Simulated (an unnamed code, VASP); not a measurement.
CuAu: VASP beside the unnamed code

```
Cu Au
1.0
     2.71600    0.00000    0.00000
     0.00000    2.71600    0.00000
     0.00000    0.00000    3.78010
Cu Au
1 1
Cartesian
  1.3580 1.3580 1.8901
  0.0000 0.0000 0.0000
```

Change from the starting cell: strain -0.030 along x and y, +0.030 along z, atoms carried along.

Alike in both runs: task single point; functional PBEsol; k mesh 18 × 18 × 14; occupations gaussian, width 0.15 eV; no spin polarisation.

|  | VASP | unnamed code |
| --- | --- | --- |
| version | VASP 6.6.1 | unnamed code |
| potentials or method | VASP PAW PBE potentials, release 64 (Cu, Au) | scalar-relativistic, plane waves, PAW |
| plane-wave cutoff (eV) | 520 | 420 |
| valence electrons in the cell | 22 | 38 |

```tsv
	VASP	unnamed code	unnamed code less VASP
gap on the k mesh at the Fermi level (eV)	none	none	-
pressure (GPa)	4.3	4.2	-0.18
traceless stress, the component that is largest in VASP (GPa)	-3.09	-3.18	-0.089
```

VASP's potentials were made for PBE, not for PBEsol. A gap of «none» marks a metal or a gap that the smearing closes. VASP's potentials hold 22 valence electrons a cell and the unnamed code's 38, so a difference there can come from the potentials and not from the codes.

Spin-orbit coupling is off throughout.

Time and hardware:

|  | VASP | unnamed code |
| --- | --- | --- |
| wall time | not given | 11 s |
| run on | 1 core | 1 thread |
| processor | AMD EPYC 9R45 (Zen 5) | Arm Neoverse V2 |
| launch command | `mpirun -np 1 vasp_std > vasp.out` | `dft run input.yaml --threads 1 --pin off --max-ram 2560MiB --backend cpu --events-out ev --progress --plain --runs-dir out` |

Each time is that of a single run on a shared host, so it is rough. A time includes anything else that the run computed. The unnamed code was a development build. These times show the scale of the cost.
